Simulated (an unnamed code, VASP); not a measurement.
**Two plane-wave programs on Ti**

```xyz
4
Lattice="2.8746 0.0000 0.0000 -1.4373 2.4895 0.0000 0.0000 0.0000 9.2543" Properties=species:S:1:pos:R:3 pbc="T T T"
Ti    0.0000    0.0000    0.0000
Ti    0.0000    1.6597    2.3136
Ti    0.0000    0.0000    4.6272
Ti    1.4373    0.8298    6.9408
```

Alike in both runs: functional PBE; dispersion D3(BJ); k mesh 6 × 6 × 2; occupations gaussian, width 0.1 eV; no spin polarisation.

The unnamed code relaxed the structure, and its values are those at the end. VASP's run is a single point on that final structure, the one shown.

|  | VASP | unnamed code |
| --- | --- | --- |
| version | VASP 6.6.1 | unnamed code |
| potentials or method | VASP PAW PBE potentials, release 64 (Ti_sv) | scalar-relativistic, plane waves, PAW |
| plane-wave cutoff (eV) | 520 | 420 |
| valence electrons in the cell | 48 | 48 |

```tsv
	VASP	unnamed code	unnamed code less VASP
gap on the k mesh at the Fermi level (eV)	none	none	-
pressure (GPa)	-0.4	0.0	+0.35
```

A gap of «none» marks a metal or a gap that the smearing closes.

The k mesh is coarse, so the values compare programs but aren't converged.

How long it took:

|  | unnamed code | VASP |
| --- | --- | --- |
| wall time | 32 s | not given |
| run on | 1 thread | 1 core |
| processor | Arm Neoverse V1 | Intel Xeon 8259CL |
| launch command | `dft run input.yaml --threads 1 --pin off --max-ram 2560MiB --backend cpu --events-out ev --progress --plain --runs-dir out` | `mpirun -np 1 vasp_std > vasp.out` |

Each run was timed once on a shared host, so it is rough. The unnamed code's time covers its whole relaxation, of 8 steps. The unnamed code was a development build. These times show the scale of the cost.
